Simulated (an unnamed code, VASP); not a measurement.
**One calculation of Si, two programs**

```xyz
17
Lattice="0.0000 5.4300 5.4300 5.4300 0.0000 5.4300 5.4300 5.4300 0.0000" Properties=species:S:1:pos:R:3 pbc="T T T"
Si   -0.0019    0.0051   -0.0334
Si    1.3774    1.3820    1.3373
Si    2.7147    2.7129    0.0001
Si    4.0491    4.0528    1.3338
Si    2.7479    0.0047    2.7162
Si    4.0664    1.3696    4.0778
Si    5.4300    2.6862    2.7147
Si    6.8108    4.0527    4.0956
Si    0.0002    2.7551    2.7149
Si    1.3632    4.0745    4.0776
Si    2.6819    5.4354    2.7126
Si    4.0522    6.8124    4.0925
Si    2.7150    2.7229    5.4294
Si    4.0671    4.0739    6.7816
Si    5.4316    5.4349    5.4626
Si    6.7931    6.7998    6.7810
Si    5.4296    5.4289    2.7150
```

Alike in both runs: functional LDA; k mesh 2 × 2 × 2; occupations fermi-dirac, width 0.05 eV; no spin polarisation.

The unnamed code relaxed the structure, and its values are those at the end. VASP's run is a single point on that final structure, the one shown.

|  | VASP | unnamed code |
| --- | --- | --- |
| version | VASP 6.6.1 | unnamed code |
| potentials or method | VASP PAW LDA potentials, release 64 (Si), cutoff 520 eV | scalar-relativistic, plane waves, PAW |
| valence electrons in the cell | 68 | 68 |

```csv
,VASP,unnamed code,unnamed code less VASP
rms of the force components (eV/Å),0.005,0.005,0.0000
```

LDA's correlation is that of Perdew and Zunger in VASP and of Perdew and Wang (1992) in the unnamed code.

The k mesh is coarse, so the values compare programs but aren't converged.

How long it took:

|  | unnamed code | VASP |
| --- | --- | --- |
| wall time | 18 s | not given |
| run on | 1 thread | 1 core |
| processor | Arm Neoverse V2 | AMD EPYC 9R45 (Zen 5) |
| launch command | `dft run input.yaml --threads 1 --pin off --max-ram 3072MiB --backend cpu --events-out ev --progress --plain --runs-dir out` | `mpirun -np 1 vasp_std > vasp.out` |

Each run was timed once on a host shared with other jobs, which can slow it. The unnamed code's time covers its whole relaxation, of 4 steps. The unnamed code was a development build.
